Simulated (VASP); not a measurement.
A run of VASP 6.6.1 is set up as follows.

The input INCAR:

```
SYSTEM = In
AGGAC = 1.0
AGGAX = 1.0
ALDAC = 0.0
ALDAX = 1.0
ALGO = Normal
EDIFF = 1E-6
ENCUT = 500
GGA = B5
GGA_COMPAT = .False.
ISIF = 2
ISMEAR = -1
LASPH = .True.
LCHARG = .False.
LREAL = .False.
LWAVE = .False.
NBANDS = 20
NELM = 120
PREC = Accurate
SIGMA = 0.1
```

Contents of KPOINTS:

```
k-points
0
Gamma
  11 11 9
  0 0 0
```

Contents of POSCAR:

```
In
1.0
   -3.2342254436      3.6816863710      1.5651460763
    3.6816863710     -3.2342254436      1.5651460763
    2.6130964464      2.6130964464     -0.7456205683
In
2
Direct
    0.0067000097      0.9932999903      0.0000000000
    0.7432999903      0.2567000097      0.5000000000
```

Potentials or basis: VASP PAW PBE potentials, release 64 (In_d).

The run is started by

```sh
$ cat potpaw_PBE.64/In_d/POTCAR > POTCAR
$ mpirun -np 1 vasp_std > vasp.out
```

Q: What does it give for the largest force?

A: 0.008 eV/Å.

Q: What does it give for the pressure?

A: 2.2 GPa.

Forces on the atoms (eV/Å):
```
In  -0.005  0.005  0.000
In   0.005 -0.005  0.000
```

Caveat: the PAW data sets were made with another functional, which shifts forces and pressure a little.

The BLYP single point behind this (2 atoms in its input) took 5.5 min of wall time on one MPI rank of virtual AMD Turin. The host was shared with other jobs.
